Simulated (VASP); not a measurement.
# In3GaAs4 (I-42m) in VASP: further runs

In3GaAs4 is run at these levels: PBE; tasks: single point.

Everything below comes from runs of VASP 6.6.1. Logs are shortened: lines on timing, memory, paths and dates and some standing lists are left out, and cuts for length are marked.

## Step 1: The cell of the first run

It takes space group I-42m (No. 121, tetragonal). The conventional cell has a = 6.000 Å, b = 6.000 Å, c = 11.981 Å, α = 90.00°, β = 90.00°, γ = 90.00°. Ga (site symmetry -42m) has 4 As at 2.47 Å within 3.3 Å. As (site symmetry m) has 1 Ga at 2.47 Å and 3 In at 2.63 to 2.65 Å within 3.3 Å. Within 3.5 Å of In (site symmetry -4) lie 4 As at 2.63 Å. Within 3.5 Å of In (site symmetry -42m) lie 4 As at 2.65 Å.

## Step 2: Single point, PBE

Input file INCAR:

```
PREC = Accurate
ENCUT = 520
EDIFF = 1E-7
ISMEAR = -1
SIGMA = 0.02
LREAL = False
LASPH = True
NELM = 100
ALGO = Normal
ISIF = 2
LWAVE = False
LCHARG = False
GGA = PE
NBANDS = 46
```

Input file KPOINTS:

```
regular mesh
0
Gamma
  6 6 6
```

Input file POSCAR:

```
In3GaAs4
1.0
   -2.9997818528      2.9997818528      5.9904544933
    2.9997818528     -2.9997818528      5.9904544933
    2.9997818528      2.9997818528     -5.9904544933
Ga As In
1 4 3
Direct
    0.0000000000      0.0000000000      0.0000000000
    0.3570080121      0.3570080121      0.4741751735
    0.1171671614      0.6429919879      0.0000000000
    0.8828328386      0.8828328386      0.5258248265
    0.6429919879      0.1171671614      0.0000000000
    0.7500000000      0.2500000000      0.5000000000
    0.5000000000      0.5000000000      0.0000000000
    0.2500000000      0.7500000000      0.5000000000
```

Potentials or basis: VASP PAW PBE potentials, release 64 (Ga_d, As, In_d).

Run with:

```bash
$ cat potpaw_PBE.64/Ga_d/POTCAR potpaw_PBE.64/As/POTCAR potpaw_PBE.64/In_d/POTCAR > POTCAR
$ mpirun -np 1 vasp_std > vasp.out
```

OUTCAR:

```text
PREC = Accurate
   ENCUT = 520
   EDIFF = 1E-7
   ISMEAR = -1
   LREAL = False
   LASPH = True
   NELM = 100
   ISIF = 2
   GGA = PE

 ion  position               nearest neighbor table
   1  0.000  0.000  0.000-   2 2.47   4 2.47   3 2.47   5 2.47
   2  0.357  0.357  0.474-   1 2.47   6 2.63   8 2.63   7 2.65
   3  0.117  0.643  0.000-   1 2.47   8 2.63   6 2.63   7 2.65
   4  0.883  0.883  0.526-   1 2.47   6 2.63   8 2.63   7 2.65
   5  0.643  0.117  0.000-   1 2.47   6 2.63   8 2.63   7 2.65
   6  0.750  0.250  0.500-   2 2.63   3 2.63   4 2.63   5 2.63
   7  0.500  0.500  0.000-   3 2.65   5 2.65   2 2.65   4 2.65
   8  0.250  0.750  0.500-   2 2.63   4 2.63   5 2.63   3 2.63

  LATTYP: Found a body centered tetragonal cell.
 ALAT       =     5.9995637056
 C/A-ratio  =     1.9969633751

  Lattice vectors:

 A1 = (  -2.9997818528,   2.9997818528,   5.9904544933)
 A2 = (   2.9997818528,  -2.9997818528,   5.9904544933)
 A3 = (   2.9997818528,   2.9997818528,  -5.9904544933)

Analysis of symmetry for initial positions (statically):
=====================================================================
 Subroutine PRICEL returns:
 Original cell was already a primitive cell.

 Routine SETGRP: Setting up the symmetry group for a
 body centered tetragonal supercell.

 Subroutine GETGRP returns: Found  8 space group operations
 (whereof  8 operations were pure point group operations)
 out of a pool of 16 trial point group operations.

The static configuration has the point symmetry D_2d.

Analysis of symmetry for dynamics (positions and initial velocities):
=====================================================================
 Subroutine PRICEL returns:
 Original cell was already a primitive cell.

 Routine SETGRP: Setting up the symmetry group for a
 body centered tetragonal supercell.

 Subroutine GETGRP returns: Found  8 space group operations
 (whereof  8 operations were pure point group operations)
 out of a pool of 16 trial point group operations.

The dynamic configuration has the point symmetry D_2d.

 Subroutine INISYM returns: Found  8 space group operations
 (whereof  8 operations are pure point group operations),
 and found     1 'primitive' translations

----------------------------------------------------------------------------------------

                                     Primitive cell

  volume of cell :     215.6250

  direct lattice vectors                    reciprocal lattice vectors
    -2.999781853  2.999781853  5.990454493     0.000000000  0.166678787  0.083466121
     2.999781853 -2.999781853  5.990454493     0.166678787  0.000000000  0.083466121
     2.999781853  2.999781853 -5.990454493     0.166678787  0.166678787  0.000000000

  length of vectors
     7.340499122  7.340499122  7.340499122     0.186409258  0.186409258  0.235719401

  position of ions in fractional coordinates (direct lattice)
     0.000000000  0.000000000  0.000000000
     0.357008012  0.357008012  0.474175174
     0.117167161  0.642991988  0.000000000
     0.882832839  0.882832839  0.525824826
     0.642991988  0.117167161  0.000000000
     0.750000000  0.250000000  0.500000000
     0.500000000  0.500000000  0.000000000
     0.250000000  0.750000000  0.500000000

  ion indices of the primitive-cell ions
   primitive index   ion index
                 1           1
                 2           2
                 3           3
                 4           4
                 5           5
                 6           6
                 7           7
                 8           8

----------------------------------------------------------------------------------------

 KPOINTS: regular mesh

Automatic generation of k-mesh.
 Grid dimensions read from file:
 generate k-points for:    6    6    6

 Generating k-lattice:

  Cartesian coordinates                     Fractional coordinates (reciprocal lattice)
     0.000000000  0.027779798  0.013911020     0.166666667  0.000000000  0.000000000
     0.027779798  0.000000000  0.013911020     0.000000000  0.166666667  0.000000000
     0.027779798  0.027779798  0.000000000     0.000000000  0.000000000  0.166666667

  Length of vectors
     0.031068210  0.031068210  0.039286567

  Shift w.r.t. Gamma in fractional coordinates (k-lattice)
     0.000000000  0.000000000  0.000000000

 Subroutine IBZKPT returns following result:
 ===========================================

 Found     30 irreducible k-points:

 Following reciprocal coordinates:
            Coordinates               Weight
  0.000000  0.000000  0.000000      1.000000
  0.166667  0.000000 -0.000000      8.000000
  0.333333  0.000000  0.000000      8.000000
  0.500000  0.000000 -0.000000      4.000000
  0.166667  0.166667 -0.000000      8.000000
  0.333333  0.166667 -0.000000     16.000000
[... 16 lines left out ...]
 -0.333333 -0.333333  0.166667      8.000000
 -0.166667 -0.333333  0.166667      8.000000
 [... further k-points ...]
   k-points           NKPTS =     30   k-points in BZ     NKDIM =     30   number of bands    NBANDS=     46
   number of dos      NEDOS =    301   number of ions     NIONS =      8
   total plane-waves  NPLWV = 175616
   dimension x,y,z NGX =    56 NGY =   56 NGZ =   56
   dimension x,y,z NGXF=   112 NGYF=  112 NGZF=  112
   ions per type =               1   4   3
   NGX,Y,Z   is equivalent  to a cutoff of  12.68, 12.68, 12.68 a.u.
   NGXF,Y,Z  is equivalent  to a cutoff of  25.37, 25.37, 25.37 a.u.
 SYSTEM =  unknown system
   PREC   = accura    normal or accurate (medium, high low for compatibility)
   ISTART =      0    job   : 0-new  1-cont  2-samecut
   ICHARG =      2    charge: 1-file 2-atom 10-const
   ISPIN  =      1    spin polarized calculation?
   LNONCOLLINEAR =      F non collinear calculations
   LSORBIT =      F    spin-orbit coupling
   LASPH  =      T    aspherical Exc in radial PAW
   ENCUT  =  520.0 eV  38.22 Ry    6.18 a.u.  13.65 13.65 13.65*2*pi/ulx,y,z
   NELM   =    100;   NELMIN=  2; NELMDL= -5     # of ELM steps
   EDIFF  = 0.1E-06   stopping-criterion for ELM
   LREAL  =      F    real-space projection
   EDIFFG = 0.1E-05   stopping-criterion for IOM
   NSW    =      0    number of steps for IOM
   IBRION =     -1    ionic relax: 0-MD 1-quasi-New 2-CG
   NFREE  =      0    steps in history (QN), initial steepest desc. (CG)
   ISIF   =      2    stress and relaxation
   ISYM   =      2    0-nonsym 1-usesym 2-fastsym
   POTIM  = 0.5000    time-step for ionic-motion
   TEBEG  =    0.0;   TEEND  =   0.0 temperature during run
   PSTRESS=    0.0 pullay stress
   NELECT =      72.0000    total number of electrons
   NUPDOWN=      -1.0000    fix difference up-down
   EMIN   =  10.00;   EMAX   =-10.00  energy-range for DOS
   EFERMI =   0.00;   METHOD = LEGACY
   ISMEAR =    -1;   SIGMA  =   0.02  broadening in eV -4-tet -1-fermi 0-gaus
   EFERMI_NEDOS =   21; number of points for ismear=-14 and -15
   IALGO  =     38    algorithm
   IMIX   =      4    mixing-type and parameters
     AMIX     =   0.40;   BMIX     =  1.00
     AMIX_MAG =   1.60;   BMIX_MAG =  1.00
  volume/ion in A,a.u.               =      26.95       181.89
  Fermi-wavevector in a.u.,A,eV,Ry     =   1.135758  2.146272 17.550797  1.289947
  Thomas-Fermi vector in A             =   2.272463
   LORBIT       =      0    0 simple, 1 ext, 2 COOP (PROOUT), +10 PAW based schemes
   GGA     = PE    functional components
   LHFCALC =     F    Hartree Fock is set to
   AEXX    =    0.0000 exact exchange contribution
   IVDW    =     0    specifies the selected vdW correction
   LEPSILON=     F    determine dielectric tensor
   LRPA    =     F    only Hartree local field effects (RPA)
 non-spin polarized calculation
  energy-cutoff  :      520.00
  volume of cell :      215.62
 maximum number of plane-waves:      5831
 NGX is ok and might be reduce to    56
   NGX = 27   NGY = 27   NGZ = 27

 number of electron      72.0000009 magnetization

 Free energy of the ion-electron system (eV)
  ---------------------------------------------------
  ext. energy  EPLUGINS =         0.00000000
  ---------------------------------------------------
  free energy    TOTEN  =       -31.31027801 eV

  energy without entropy =      -31.30993021  energy(sigma->0) =      -31.31010411

 E-fermi :   4.1774     XC(G=0):  -9.1128

 val. band max:        4.1713861530   @ k =   0.0000   0.0000   0.0000
 cond. band min:       4.9535327563   @ k =   0.5000   0.5000  -0.0000
 fundamental gap:      0.7821466034
 Fermi energy:         4.1773606235

 k-point     1 :       0.0000    0.0000    0.0000
  band No.  band energies     occupation
      1     -10.5939      2.00000
      2     -10.5924      2.00000
      3     -10.5924      2.00000
      4     -10.5091      2.00000
      5     -10.5075      2.00000
      6     -10.2895      2.00000
[... 38 lines left out ...]
     45       8.5927      0.00000
     46       8.5927      0.00000

 k-point     2 :       0.1667    0.0000   -0.0000
  band No.  band energies     occupation
      1     -10.5931      2.00000
      2     -10.5919      2.00000
      3     -10.5915      2.00000
      4     -10.5091      2.00000
      5     -10.5074      2.00000
      6     -10.2881      2.00000
[... 38 lines left out ...]
     45       8.5341      0.00000
     46       8.9533      0.00000

 k-point     3 :       0.3333    0.0000    0.0000
  band No.  band energies     occupation
      1     -10.5923      2.00000
      2     -10.5907      2.00000
      3     -10.5889      2.00000
      4     -10.5090      2.00000
      5     -10.5072      2.00000
      6     -10.2936      2.00000
[... 1018 lines left out ...]
     45       9.1341      0.00000
     46       9.2917      0.00000

 k-point    24 :      -0.1667   -0.3333    0.1667
  band No.  band energies     occupation
      1     -10.5935      2.00000
      2     -10.5930      2.00000
      3     -10.5903      2.00000
      4     -10.5091      2.00000
      5     -10.5075      2.00000
      6     -10.2926      2.00000
[... 38 lines left out ...]
     45       8.5641      0.00000
     46       9.0434      0.00000

 [... further k-points ...]

------------------------ aborting loop because EDIFF is reached ----------------------------------------

  FORCE on cell =-STRESS in cart. coord.  units (eV):
  Direction    XX          YY          ZZ          XY          YZ          ZX
  --------------------------------------------------------------------------------------
  -------------------------------------------------------------------------------------
  Total        3.0394021      3.0394021      3.0562158      0.0000000     -0.0000000      0.0000000
  in kB       22.5839358     22.5839358     22.7088679      0.0000000     -0.0000000      0.0000000
  external PRESSURE =      22.6255798 kB  Pullay stress =       0.0000000 kB

 VOLUME and BASIS-vectors are now :
 -----------------------------------------------------------------------------
  energy-cutoff  :      520.00
  volume of cell :      215.62
      direct lattice vectors                 reciprocal lattice vectors
    -2.999781853  2.999781853  5.990454493     0.000000000  0.166678787  0.083466121
     2.999781853 -2.999781853  5.990454493     0.166678787  0.000000000  0.083466121
     2.999781853  2.999781853 -5.990454493     0.166678787  0.166678787  0.000000000

 POSITION                                       TOTAL-FORCE (eV/Angst)
 -----------------------------------------------------------------------------------
      0.00000      0.00000      0.00000        -0.000000     -0.000000     -0.000000
      1.42242      1.42242      1.43676         0.014966      0.014966      0.006277
      1.57736     -1.57736      4.55370        -0.014966      0.014966     -0.006277
      1.57736      1.57736      7.42721        -0.014966     -0.014966      0.006277
     -1.57736      1.57736      4.55370         0.014966     -0.014966     -0.006277
      0.00000      2.99978      2.99523        -0.000000      0.000000     -0.000000
      0.00000      0.00000      5.99045        -0.000000     -0.000000     -0.000000
      2.99978      0.00000      2.99523        -0.000000     -0.000000     -0.000000
 -----------------------------------------------------------------------------------
    total drift:                                0.000003      0.000003      0.000001

  FREE ENERGIE OF THE ION-ELECTRON SYSTEM (eV)
  ---------------------------------------------------
  free  energy   TOTEN  =       -31.3102780139 eV

  energy  without entropy=      -31.3099302109  energy(sigma->0) =      -31.31010411
```

Wall time 7.8 min (1 thread of Intel Xeon Platinum 8488C (Sapphire Rapids), shared host); peak memory 0.6 GiB.

Results:

```
Free energy            : -31.3103 eV
Pressure               : 2.3 GPa
Largest force          : 0.022 eV/Å
Band gap on the k mesh : zero (filled and empty bands touch)
```

Forces in eV/Å, atoms in the order of the input:
```
Ga   0.000  0.000  0.000
As   0.015  0.015  0.006
As  -0.015  0.015 -0.006
As  -0.015 -0.015  0.006
As   0.015 -0.015 -0.006
In   0.000  0.000  0.000
In   0.000  0.000  0.000
In   0.000  0.000  0.000
```

Caveat: spin-orbit coupling is left out, which moves the levels of the heavy elements.

(Part 1 of 2 ends here.)
